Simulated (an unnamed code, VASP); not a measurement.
## KI in VASP and in the unnamed code

```xyz
4
Lattice="5.6977 0.0000 0.0000 -2.8488 4.9344 0.0000 0.0000 0.0000 9.0248" Properties=species:S:1:pos:R:3 pbc="T T T"
K     0.0000    3.2896    8.9752
K     2.8488    1.6448    4.4628
I     0.0000    3.2896    3.4170
I     2.8488    1.6448    7.9294
```

Alike in both runs: task relaxation of cell and atoms; functional PBE; k mesh 6 × 6 × 4; occupations gaussian, width 0.02 eV; no spin polarisation.

|  | VASP | unnamed code |
| --- | --- | --- |
| version | VASP 6.6.1 | unnamed code |
| potentials or method | VASP PAW PBE potentials, release 64 (K_sv, I) | scalar-relativistic, plane waves, PAW |
| plane-wave cutoff (eV) | 600 | 420 |
| valence electrons in the cell | 32 | 52 |

```tsv
	VASP	unnamed code	unnamed code less VASP
gap on the k mesh at the Fermi level, each at its own relaxed structure (eV)	3.74	3.75	+0.009
relaxed volume (Å³/atom)	57.41	57.15	-0.266
relaxed length of the cell vector where the two differ most in proportion (Å)	6.100	6.089	-0.0108
```

VASP's potentials hold 32 valence electrons a cell and the unnamed code's 52, so a difference there can come from the potentials and not from the codes.

Neither program's run includes spin-orbit coupling.

Run times:

- unnamed code: 82 s of wall time on 1 thread of an Intel Xeon 6975P-C (Granite Rapids), started by `dft run input.yaml --threads 1 --pin off --max-ram 2048MiB --backend cpu --events-out ev --progress --plain --runs-dir out`.

Each run was timed once on a shared host, so it is rough. The unnamed code's time covers its whole relaxation, of 11 steps. The unnamed code was a development build. These times show the scale of the cost.
